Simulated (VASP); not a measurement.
A run of VASP 6.6.1 is set up as follows.

INCAR

```
PREC = Accurate ; ENCUT = 750
EDIFF = 1E-6 ; ISMEAR = 0
SIGMA = 0.02 ; LREAL = F
LASPH = T ; NELM = 120
ALGO = Normal ; ISIF = 2
LWAVE = F ; LCHARG = F
GGA = PE ; NBANDS = 12
GGA_COMPAT = F
```

KPOINTS

```
regular mesh
0
Gamma
  10 10 10
```

The input POSCAR:

```
LiF
1.0
    0.0000000000      2.0340907705      2.0340907705
    2.0340907705      0.0000000000      2.0340907705
    2.0340907705      2.0340907705      0.0000000000
Li F
1 1
Direct
    0.0000000000      0.0000000000      0.0000000000
    0.5000000000      0.5000000000      0.5000000000
```

Potentials or basis: VASP PAW PBE potentials, release 64 (Li_sv, F).

Launch:

```console
$ cat potpaw_PBE.64/Li_sv/POTCAR potpaw_PBE.64/F/POTCAR > POTCAR
$ mpirun -np 1 vasp_std > vasp.out
```

**Question.** Predict the band gap on the k mesh.

**Answer.** 8.82 eV.

**Question.** Estimate the pressure.

**Answer.** -0.7 GPa.

A k mesh can miss the band edges.

Cost: the PBE single point behind this (2 atoms in its input) took 11 s of wall time on one MPI rank of Intel Xeon Platinum 8375C (Ice Lake). The host was shared with other jobs.
